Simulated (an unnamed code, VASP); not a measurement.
**Two plane-wave programs on ScGa2AsP2**

```xyz
6
Lattice="4.9904 0.0000 0.0000 0.0000 4.9904 0.0000 0.0000 0.0000 5.2297" Properties=species:S:1:pos:R:3 pbc="T T T"
Sc    0.0000    0.0000    0.0000
Ga    0.0000    0.0000    2.6149
Ga    2.4952    2.4952    0.0000
P     0.0000    2.4952    2.6149
P     2.4952    0.0000    2.6149
As    2.4952    2.4952    2.6149
```

Alike in both runs: functional PBE; k mesh 4 × 4 × 4; occupations gaussian, width 0.1 eV; no spin polarisation.

The unnamed code relaxed the structure, and its values are those at the end. VASP's run is a single point on that final structure, the one shown.

|  | VASP | unnamed code |
| --- | --- | --- |
| version | VASP 6.6.1 | unnamed code |
| potentials or method | VASP PAW PBE potentials, release 64 (Sc_sv, Ga_d, P, As) | scalar-relativistic, plane waves, PAW |
| plane-wave cutoff (eV) | 520 | 420 |
| valence electrons in the cell | 52 | 62 |

VASP gave:

* gap on the k mesh at the Fermi level (eV): none
* pressure (GPa): 0.2

Problem. Estimate the unnamed code's values.

Solution. gap on the k mesh at the Fermi level (eV): none; pressure (GPa): 0.1.

A gap of «none» marks a metal or a gap that the smearing closes. VASP's potentials hold 52 valence electrons a cell and the unnamed code's 62, so a difference there can come from the potentials and not from the codes.

Run times:

|  | unnamed code | VASP |
| --- | --- | --- |
| wall time | 46 s | not given |
| run on | 1 thread | 1 core |
| processor | Intel Xeon at 2.5 GHz (Skylake/Cascade Lake) | Intel Xeon 6975P-C (Granite Rapids) |
| launch command | `dft run input.yaml --threads 1 --pin off --max-ram 2560MiB --backend cpu --events-out ev --progress --plain --runs-dir out` | `mpirun -np 1 vasp_std > vasp.out` |

Each time is that of a single run on a host shared with other jobs, which can slow it. The unnamed code's time covers its whole relaxation, of 4 steps. The unnamed code was a development build. These times show the scale of the cost.
